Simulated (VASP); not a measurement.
# Sb (Fm-3m) in VASP: notebook

The runs below take Sb through single point, with r2SCAN.

Everything below comes from runs of VASP 6.6.1. Logs are shortened: lines on timing, memory, paths and dates and some standing lists are left out, and cuts for length are marked.

### 1 The cell of the first run

Symmetry: Fm-3m, No. 225, cubic system. Conventional cell: a = 4.742 Å, b = 4.742 Å, c = 4.742 Å, α = 90.00°, β = 90.00°, γ = 90.00°. Within 4.4 Å of Sb (site symmetry m-3m) lie 12 Sb at 3.35 Å.

This isn't the form of Sb at room conditions, which is rhombohedral.

### 2 Single point, r2SCAN

POSCAR

```
Sb
1.0
    0.0000000000      2.3712425216      2.3712425216
    2.3712425216      0.0000000000      2.3712425216
    2.3712425216      2.3712425216      0.0000000000
Sb
1
Direct
    0.0000000000      0.0000000000      0.0000000000
```

INCAR.step1

```
ALGO = Normal ; EDIFF = 1E-5
ENCUT = 550 ; GGA = PE
GGA_COMPAT = F ; ISMEAR = 0
LASPH = T ; LCHARG = F
LREAL = F ; LWAVE = T
NBANDS = 8 ; NELM = 120
PREC = Accurate ; SIGMA = 0.15
```

INCAR.step2

```
ALGO = Normal ; EDIFF = 1E-6
ENCUT = 550 ; GGA_COMPAT = F
ISIF = 2 ; ISMEAR = 0
ISTART = 1 ; LASPH = T
LCHARG = T ; LELF = T
LMIXTAU = T ; LREAL = F
LVHAR = T ; LWAVE = F
METAGGA = R2SCAN ; NBANDS = 8
NELM = 120 ; PREC = Accurate
SIGMA = 0.15
```

KPOINTS

```
k-points
0
Gamma
  18 18 18
```

Potentials or basis: VASP PAW PBE potentials, release 64 (Sb).

Command:

```console
cat potpaw_PBE.64/Sb/POTCAR > POTCAR
cp INCAR.step1 INCAR
mpirun -np 1 vasp_std > vasp.out
cp INCAR.step2 INCAR
mpirun -np 1 vasp_std > vasp.out
```

OUTCAR:

```text
EDIFF = 1E-6
   ENCUT = 550
   ISIF = 2
   ISMEAR = 0
   ISTART = 1
   LASPH = T
   LREAL = F
   METAGGA = R2SCAN
   NELM = 120
   PREC = Accurate

 ion  position               nearest neighbor table
   1  0.000  0.000  0.000-

  LATTYP: Found a face centered cubic cell.
 ALAT       =     4.7424850432

  Lattice vectors:

 A1 = (   0.0000000000,   2.3712425216,   2.3712425216)
 A2 = (   2.3712425216,   0.0000000000,   2.3712425216)
 A3 = (   2.3712425216,   2.3712425216,   0.0000000000)

Analysis of symmetry for initial positions (statically):
=====================================================================
 Subroutine PRICEL returns:
 Original cell was already a primitive cell.

 Routine SETGRP: Setting up the symmetry group for a
 face centered cubic supercell.

 Subroutine GETGRP returns: Found 48 space group operations
 (whereof 48 operations were pure point group operations)
 out of a pool of 48 trial point group operations.

The static configuration has the point symmetry O_h .

Analysis of symmetry for dynamics (positions and initial velocities):
=====================================================================
 Subroutine PRICEL returns:
 Original cell was already a primitive cell.

 Routine SETGRP: Setting up the symmetry group for a
 face centered cubic supercell.

 Subroutine GETGRP returns: Found 48 space group operations
 (whereof 48 operations were pure point group operations)
 out of a pool of 48 trial point group operations.

The dynamic configuration has the point symmetry O_h .

 Subroutine INISYM returns: Found 48 space group operations
 (whereof 48 operations are pure point group operations),
 and found     1 'primitive' translations

----------------------------------------------------------------------------------------

                                     Primitive cell

  volume of cell :      26.6660

  direct lattice vectors                    reciprocal lattice vectors
     0.000000000  2.371242522  2.371242522    -0.210859916  0.210859916  0.210859916
     2.371242522  0.000000000  2.371242522     0.210859916 -0.210859916  0.210859916
     2.371242522  2.371242522  0.000000000     0.210859916  0.210859916 -0.210859916

  length of vectors
     3.353443334  3.353443334  3.353443334     0.365220089  0.365220089  0.365220089

  position of ions in fractional coordinates (direct lattice)
     0.000000000  0.000000000  0.000000000

  ion indices of the primitive-cell ions
   primitive index   ion index
                 1           1

----------------------------------------------------------------------------------------

 KPOINTS: k-points

Automatic generation of k-mesh.
 Grid dimensions read from file:
 generate k-points for:   18   18   18

 Generating k-lattice:

  Cartesian coordinates                     Fractional coordinates (reciprocal lattice)
    -0.011714440  0.011714440  0.011714440     0.055555556  0.000000000  0.000000000
     0.011714440 -0.011714440  0.011714440     0.000000000  0.055555556  0.000000000
     0.011714440  0.011714440 -0.011714440     0.000000000  0.000000000  0.055555556

  Length of vectors
     0.020290005  0.020290005  0.020290005

  Shift w.r.t. Gamma in fractional coordinates (k-lattice)
     0.000000000  0.000000000  0.000000000

 Subroutine IBZKPT returns following result:
 ===========================================

 Found    195 irreducible k-points:

 Following reciprocal coordinates:
            Coordinates               Weight
  0.000000  0.000000  0.000000      1.000000
  0.055556  0.000000  0.000000      8.000000
  0.111111  0.000000  0.000000      8.000000
  0.166667  0.000000  0.000000      8.000000
  0.222222  0.000000  0.000000      8.000000
  0.277778  0.000000  0.000000      8.000000
[... 16 lines left out ...]
 -0.277778  0.055556  0.000000     24.000000
 -0.222222  0.055556  0.000000     24.000000
 [... further k-points ...]
   k-points           NKPTS =    195   k-points in BZ     NKDIM =    195   number of bands    NBANDS=      8
   number of dos      NEDOS =    301   number of ions     NIONS =      1
   total plane-waves  NPLWV =  21952
   dimension x,y,z NGX =    28 NGY =   28 NGZ =   28
   dimension x,y,z NGXF=    56 NGYF=   56 NGZF=   56
   ions per type =               1
   NGX,Y,Z   is equivalent  to a cutoff of  13.88, 13.88, 13.88 a.u.
   NGXF,Y,Z  is equivalent  to a cutoff of  27.76, 27.76, 27.76 a.u.
 SYSTEM =  unknown system
   PREC   = accura    normal or accurate (medium, high low for compatibility)
   ISTART =      1    job   : 0-new  1-cont  2-samecut
   ICHARG =      0    charge: 1-file 2-atom 10-const
   ISPIN  =      1    spin polarized calculation?
   LNONCOLLINEAR =      F non collinear calculations
   LSORBIT =      F    spin-orbit coupling
   LASPH  =      T    aspherical Exc in radial PAW
   ENCUT  =  550.0 eV  40.42 Ry    6.36 a.u.   6.41  6.41  6.41*2*pi/ulx,y,z
   NELM   =    120;   NELMIN=  2; NELMDL=  0     # of ELM steps
   EDIFF  = 0.1E-05   stopping-criterion for ELM
   LREAL  =      F    real-space projection
   EDIFFG = 0.1E-04   stopping-criterion for IOM
   NSW    =      0    number of steps for IOM
   IBRION =     -1    ionic relax: 0-MD 1-quasi-New 2-CG
   NFREE  =      0    steps in history (QN), initial steepest desc. (CG)
   ISIF   =      2    stress and relaxation
   ISYM   =      2    0-nonsym 1-usesym 2-fastsym
   POTIM  = 0.5000    time-step for ionic-motion
   TEBEG  =    0.0;   TEEND  =   0.0 temperature during run
   PSTRESS=    0.0 pullay stress
   NELECT =       5.0000    total number of electrons
   NUPDOWN=      -1.0000    fix difference up-down
   EMIN   =  10.00;   EMAX   =-10.00  energy-range for DOS
   EFERMI =   0.00;   METHOD = LEGACY
   ISMEAR =     0;   SIGMA  =   0.15  broadening in eV -4-tet -1-fermi 0-gaus
   EFERMI_NEDOS =   21; number of points for ismear=-14 and -15
   IALGO  =     38    algorithm
   IMIX   =      4    mixing-type and parameters
     AMIX     =   0.40;   BMIX     =  1.00
     AMIX_MAG =   1.60;   BMIX_MAG =  1.00
  volume/ion in A,a.u.               =      26.67       179.95
  Fermi-wavevector in a.u.,A,eV,Ry     =   0.937013  1.770697 11.945820  0.877993
  Thomas-Fermi vector in A             =   2.064081
   LORBIT       =      0    0 simple, 1 ext, 2 COOP (PROOUT), +10 PAW based schemes
   METAGGA = R2SCAN    functional components
   LHFCALC =     F    Hartree Fock is set to
   AEXX    =    0.0000 exact exchange contribution
   IVDW    =     0    specifies the selected vdW correction
   LEPSILON=     F    determine dielectric tensor
   LRPA    =     F    only Hartree local field effects (RPA)
 non-spin polarized calculation
 Gauss-broadening in eV      SIGMA  =   0.15
  energy-cutoff  :      550.00
  volume of cell :       26.67
 maximum number of plane-waves:       801
 NGX is ok and might be reduce to    28

 number of electron       5.0000000 magnetization

 Free energy of the ion-electron system (eV)
  ---------------------------------------------------
  ext. energy  EPLUGINS =         0.00000000
  ---------------------------------------------------
  free energy    TOTEN  =       -25.23275696 eV

  energy without entropy =      -25.22601313  energy(sigma->0) =      -25.22938504

 E-fermi :   8.6386     XC(G=0): -10.8791

 val. band max:        8.6304756018   @ k =  -0.4444   0.5000   0.0556
 cond. band min:       8.6454991222   @ k =   0.4444   0.2778   0.0556
 fundamental gap:      0.0150235204
 Fermi energy:         8.6386342330

 k-point     1 :       0.0000    0.0000    0.0000
  band No.  band energies     occupation
      1      -5.0667      2.00000
      2      14.3070      0.00000
      3      14.3070      0.00000
      4      14.3070      0.00000
      5      19.0484      0.00000
      6      19.0484      0.00000
      7      19.0484      0.00000
      8      19.6042      0.00000

 k-point     2 :       0.0556    0.0000    0.0000
  band No.  band energies     occupation
      1      -5.0012      2.00000
      2      13.6581      0.00000
      3      14.2138      0.00000
      4      14.2138      0.00000
      5      18.4739      0.00000
      6      19.1985      0.00000
      7      19.1985      0.00000
      8      20.6510      0.00000

 k-point     3 :       0.1111    0.0000    0.0000
  band No.  band energies     occupation
      1      -4.8052      2.00000
      2      12.1774      0.00000
      3      13.9723      0.00000
      4      13.9723      0.00000
      5      18.0392      0.00000
      6      19.5764      0.00000
      7      19.5764      0.00000
      8      21.9073      0.00000

 k-point     4 :       0.1667    0.0000    0.0000
  band No.  band energies     occupation
      1      -4.4797      2.00000
      2      10.4293      0.00000
      3      13.6577      0.00000
      4      13.6577      0.00000
      5      17.7437      0.00000
      6      19.9121      0.00000
      7      19.9121      0.00000
      8      21.7574      0.00000

 k-point     5 :       0.2222    0.0000    0.0000
  band No.  band energies     occupation
      1      -4.0278      2.00000
      2       8.6532      0.89070
      3      13.3327      0.00000
      4      13.3327      0.00000
      5      17.5358      0.00000
      6      19.7493      0.00000
      7      19.7493      0.00000
      8      21.5670      0.00000
[... 177 lines left out ...]
 k-point    22 :      -0.3333    0.0556    0.0000
  band No.  band energies     occupation
      1      -2.4778      2.00000
      2       4.9202      2.00000
      3      11.8580      0.00000
      4      12.9592      0.00000
      5      17.7491      0.00000
      6      18.2895      0.00000
      7      18.5626      0.00000
      8      20.9078      0.00000

 k-point    23 :      -0.2778    0.0556    0.0000
  band No.  band energies     occupation
      1      -3.1837      2.00000
      2       6.4481      2.00000
      3      12.0058      0.00000
      4      13.3005      0.00000
      5      17.7615      0.00000
      6      18.8556      0.00000
      7      18.8758      0.00000
      8      21.4379      0.00000

 k-point    24 :      -0.2222    0.0556    0.0000
  band No.  band energies     occupation
      1      -3.7926      2.00000
      2       8.1122      2.00000
      3      12.2454      0.00000
      4      13.6570      0.00000
      5      17.8303      0.00000
      6      19.2826      0.00000
      7      19.5013      0.00000
      8      21.5347      0.00000

 [... further k-points ...]

------------------------ aborting loop because EDIFF is reached ----------------------------------------

  FORCE on cell =-STRESS in cart. coord.  units (eV):
  Direction    XX          YY          ZZ          XY          YZ          ZX
  --------------------------------------------------------------------------------------
  -------------------------------------------------------------------------------------
  Total        0.1782777      0.1782777      0.1782777     -0.0000000     -0.0000000     -0.0000000
  in kB       10.7114842     10.7114842     10.7114842     -0.0000000     -0.0000000     -0.0000000
  external PRESSURE =      10.7114842 kB  Pullay stress =       0.0000000 kB

 VOLUME and BASIS-vectors are now :
 -----------------------------------------------------------------------------
  energy-cutoff  :      550.00
  volume of cell :       26.67
      direct lattice vectors                 reciprocal lattice vectors
     0.000000000  2.371242522  2.371242522    -0.210859916  0.210859916  0.210859916
     2.371242522  0.000000000  2.371242522     0.210859916 -0.210859916  0.210859916
     2.371242522  2.371242522  0.000000000     0.210859916  0.210859916 -0.210859916

 POSITION                                       TOTAL-FORCE (eV/Angst)
 -----------------------------------------------------------------------------------
      0.00000      0.00000      0.00000         0.000000      0.000000      0.000000
 -----------------------------------------------------------------------------------
    total drift:                                0.000000      0.000000      0.000000

  FREE ENERGIE OF THE ION-ELECTRON SYSTEM (eV)
  ---------------------------------------------------
  free  energy   TOTEN  =       -25.2327569621 eV

  energy  without entropy=      -25.2260131258  energy(sigma->0) =      -25.22938504
```

Wall time 2.9 min (1 thread of Intel Xeon (Emerald Rapids), shared host); peak memory 0.19 GiB.

What came out:

```
Free energy            : -25.2328 eV
Pressure               : 1.1 GPa
Band gap on the k mesh : zero (an odd number of electrons rules out a gap without spin polarisation)
```

Levels at points of the mesh, in eV from the Fermi level:
```csv
k point,band 1,band 2,band 3,band 4,band 5,band 6
"(0.00, 0.00, 0.00)",-13.71,5.67,5.67,5.67,10.41,10.41
"(0.50, 0.00, 0.00)",-9.62,-6.26,3.82,3.82,8.79,9.54
"(0.50, 0.50, 0.00)",-7.81,-5.37,0.32,0.32,4.62,4.80
```

Caveat: the PAW data sets were made with another functional, which shifts forces and pressure a little; spin-orbit coupling is left out, which moves the levels of the heavy elements; an odd number of electrons without spin polarisation forces a metal; a magnetic or distorted state may lie lower.

### 3 Single point, r2SCAN

POSCAR is that of step 2.

INCAR.step1

```
SYSTEM = Sb
PREC = Accurate ; ENCUT = 550
ISMEAR = 0 ; SIGMA = 0.15
LREAL = .FALSE. ; LASPH = .TRUE.
NELM = 120 ; NBANDS = 8
GGA = PE ; ALGO = Normal
EDIFF = 1E-5 ; LWAVE = .TRUE.
LCHARG = .FALSE. ; GGA_COMPAT = .FALSE.
```

INCAR.step2

```
SYSTEM = Sb
PREC = Accurate ; ENCUT = 550
EDIFF = 1E-6 ; ISMEAR = 0
SIGMA = 0.15 ; LREAL = .FALSE.
LASPH = .TRUE. ; NELM = 120
ALGO = Normal ; ISIF = 2
LWAVE = .FALSE. ; LCHARG = .FALSE.
METAGGA = R2SCAN ; LMIXTAU = .TRUE.
NBANDS = 8 ; ISTART = 1
GGA_COMPAT = .FALSE.
```

KPOINTS

```
regular mesh
0
G
  20 20 20
  0 0 0
```

Potentials or basis: VASP PAW PBE potentials, release 64 (Sb).

Command:

```console
cat potpaw_PBE.64/Sb/POTCAR > POTCAR
cp INCAR.step1 INCAR
mpirun -np 1 vasp_std > vasp.out
cp INCAR.step2 INCAR
mpirun -np 1 vasp_std > vasp.out
```

OUTCAR:

```text
SYSTEM = Sb
   PREC = Accurate
   ENCUT = 550
   EDIFF = 1E-6
   ISMEAR = 0
   LREAL = .FALSE.
   LASPH = .TRUE.
   NELM = 120
   ISIF = 2
   METAGGA = R2SCAN
   ISTART = 1

 ion  position               nearest neighbor table
   1  0.000  0.000  0.000-

  LATTYP: Found a face centered cubic cell.
 ALAT       =     4.7424850432

  Lattice vectors:

 A1 = (   0.0000000000,   2.3712425216,   2.3712425216)
 A2 = (   2.3712425216,   0.0000000000,   2.3712425216)
 A3 = (   2.3712425216,   2.3712425216,   0.0000000000)

[... 444 lines left out ...]
 [... further k-points ...]

------------------------ aborting loop because EDIFF is reached ----------------------------------------

  FORCE on cell =-STRESS in cart. coord.  units (eV):
  Direction    XX          YY          ZZ          XY          YZ          ZX
  --------------------------------------------------------------------------------------
  -------------------------------------------------------------------------------------
  Total        0.1846693      0.1846693      0.1846693      0.0000000     -0.0000000     -0.0000000
  in kB       11.0955128     11.0955128     11.0955128      0.0000000     -0.0000000     -0.0000000
  external PRESSURE =      11.0955128 kB  Pullay stress =       0.0000000 kB

 VOLUME and BASIS-vectors are now :
 -----------------------------------------------------------------------------
  energy-cutoff  :      550.00
  volume of cell :       26.67
      direct lattice vectors                 reciprocal lattice vectors
     0.000000000  2.371242522  2.371242522    -0.210859916  0.210859916  0.210859916
     2.371242522  0.000000000  2.371242522     0.210859916 -0.210859916  0.210859916
     2.371242522  2.371242522  0.000000000     0.210859916  0.210859916 -0.210859916

 POSITION                                       TOTAL-FORCE (eV/Angst)
 -----------------------------------------------------------------------------------
      0.00000      0.00000      0.00000         0.000000      0.000000      0.000000
 -----------------------------------------------------------------------------------
    total drift:                                0.000000      0.000000      0.000000

  FREE ENERGIE OF THE ION-ELECTRON SYSTEM (eV)
  ---------------------------------------------------
  free  energy   TOTEN  =       -25.2328920825 eV

  energy  without entropy=      -25.2258316909  energy(sigma->0) =      -25.22936189
```

OUTCAR.step1:

```text
SYSTEM = Sb
   PREC = Accurate
   ENCUT = 550
   ISMEAR = 0
   LREAL = .FALSE.
   LASPH = .TRUE.
   NELM = 120
[... 481 lines left out ...]
 -----------------------------------------------------------------------------------
      0.00000      0.00000      0.00000        -0.000000      0.000000      0.000000
 -----------------------------------------------------------------------------------
    total drift:                                0.000000      0.000000      0.000000

  FREE ENERGIE OF THE ION-ELECTRON SYSTEM (eV)
  ---------------------------------------------------
  free  energy   TOTEN  =        -3.8224664082 eV

  energy  without entropy=       -3.8151489098  energy(sigma->0) =       -3.81880766
```

OSZICAR.step1:

```text
N       E                     dE             d eps       ncg     rms          rms(c)
DAV:   1     0.530290467475E+01    0.53029E+01   -0.17185E+03  4128   0.432E+02
DAV:   2    -0.373074600276E+01   -0.90337E+01   -0.87464E+01  5800   0.536E+01
DAV:   3    -0.382708524191E+01   -0.96339E-01   -0.96107E-01  4936   0.621E+00
DAV:   4    -0.382734524604E+01   -0.26000E-03   -0.26000E-03  6576   0.399E-01
DAV:   5    -0.382734561794E+01   -0.37190E-06   -0.37057E-06  5112   0.899E-03    0.172E+00
DAV:   6    -0.382417116105E+01    0.31745E-02   -0.18286E-03  4936   0.226E-01    0.982E-01
DAV:   7    -0.382245599801E+01    0.17152E-02   -0.38734E-03  4488   0.330E-01    0.540E-02
DAV:   8    -0.382246625252E+01   -0.10255E-04   -0.48842E-05  5944   0.552E-02    0.623E-03
DAV:   9    -0.382246640825E+01   -0.15572E-06   -0.64503E-07  4024   0.644E-03
   1 F= -.38224664E+01 E0= -.38188077E+01  d E =-.731750E-02
```

It took 4.3 min on 1 thread of Intel Xeon 8481C, shared host; peak memory 0.21 GiB.

Results:

- Free energy: -25.2329 eV
- Pressure: 1.1 GPa
- Band gap on the k mesh: zero (an odd number of electrons rules out a gap without spin polarisation)

Levels at points of the mesh, in eV from the Fermi level:
| k point | band 1 | band 2 | band 3 | band 4 | band 5 | band 6 | band 7 |
| --- | --- | --- | --- | --- | --- | --- | --- |
| (0.00, 0.00, 0.00) | -13.70 | 5.68 | 5.68 | 5.68 | 10.42 | 10.42 | 10.42 |
| (0.50, 0.00, 0.00) | -9.62 | -6.25 | 3.83 | 3.83 | 8.80 | 9.55 | 9.55 |
| (0.50, 0.50, 0.00) | -7.80 | -5.36 | 0.33 | 0.33 | 4.63 | 4.81 | 18.37 |

Caveat: the PAW data sets were made with another functional, which shifts forces and pressure a little; spin-orbit coupling is left out, which moves the levels of the heavy elements; an odd number of electrons without spin polarisation forces a metal; a magnetic or distorted state may lie lower.
